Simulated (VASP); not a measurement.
Input of a VASP 6.6.1 run:

Contents of INCAR:

```
SYSTEM = Se
ALGO     = Normal         ! electronic algorithm
EDIFF    = 1E-6           ! SCF threshold, eV
ENCUT    = 500            ! plane-wave cutoff, eV
GGA      = CA             ! functional
GGA_COMPAT= .FALSE.      
ISIF     = 2              ! what is computed and relaxed
ISMEAR   = -1             ! smearing method
LASPH    = .TRUE.         ! aspherical terms in the spheres
LCHARG   = .FALSE.        ! write CHGCAR
LREAL    = .FALSE.        ! projectors in reciprocal space
LWAVE    = .FALSE.        ! write WAVECAR
NBANDS   = 13             ! bands
NELM     = 120            ! most SCF steps
PREC     = Accurate       ! precision mode
SIGMA    = 0.1            ! smearing width, eV
```

File KPOINTS:

```
k-points
0
G
  17 17 14
  0 0 0
```

POSCAR

```
Se
1.0
    3.5316642293      0.0000000000      0.0000000000
   -1.7658321147      3.0585109402      0.0000000000
    0.0000000000      0.0000000000      3.8136564791
Se
2
Direct
    0.3333333333      0.6666666667      0.2500000000
    0.6666666667      0.3333333333      0.7500000000
```

Potentials or basis: VASP PAW LDA potentials, release 64 (Se).

Command:

```sh
$ cat potpaw_LDA.64/Se/POTCAR > POTCAR
$ mpirun -np 1 vasp_std > vasp.out
```

Task: Estimate the band gap on the k mesh.

Result: Zero (bands 6 and 7 overlap by 2.50 eV).

Task: Estimate the pressure.

Result: 0.0 GPa.

Stress tensor (GPa, compression positive):
```
 0.30  0.00  0.00
 0.00  0.30  0.00
 0.00  0.00 -0.51
```

The LDA single point behind this (2 atoms in its input) took 64 s (wall time) on one MPI rank of Intel Xeon 8481C. The host was shared, so the time is rough.
